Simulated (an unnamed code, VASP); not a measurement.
## Two plane-wave programs on BaTiO3

```
CELL_PARAMETERS angstrom
4.01942 0.00000 0.00000
0.00000 2.84222 2.84223
0.00000 -2.84222 2.84223
ATOMIC_POSITIONS crystal
Ba 0.00000 0.00341 0.00341
Ti 0.50000 0.50341 0.50341
O 0.50000 0.00341 0.50341
O 0.50000 0.50341 0.00341
O 0.00000 0.50341 0.50341
```

Alike in both runs: functional PBE; k mesh 8 × 8 × 8; occupations gaussian, width 0.02 eV; no spin polarisation.

The unnamed code relaxed the structure, and its values are those at the end. VASP's run is a single point on that final structure, the one shown.

|  | VASP | unnamed code |
| --- | --- | --- |
| version | VASP 6.6.1 | unnamed code |
| potentials or method | VASP PAW PBE potentials, release 64 (Ba_sv, Ti_sv, O) | scalar-relativistic, plane waves, PAW |
| plane-wave cutoff (eV) | 600 | 420 |
| valence electrons in the cell | 40 | 40 |

```csv
,VASP,unnamed code,unnamed code less VASP
gap on the k mesh at the Fermi level (eV),1.72,1.79,+0.067
least direct gap on the mesh (eV),1.88,1.90,+0.023
pressure (GPa),1.5,0.0,-1.52
```

Spin-orbit coupling is off throughout.

Cost of the runs:

- unnamed code: 29 s of wall time on 4 threads of an AMD EPYC 7R43 (Zen 3), started by `dft run input.yaml --threads 4 --pin off --max-ram 10240MiB --backend cpu --events-out ev --progress --plain --runs-dir out`.

Each run was timed once on a shared host, so it is rough. The unnamed code's time covers its whole relaxation, of 8 steps. The unnamed code was a development build. These times show the scale of the cost.
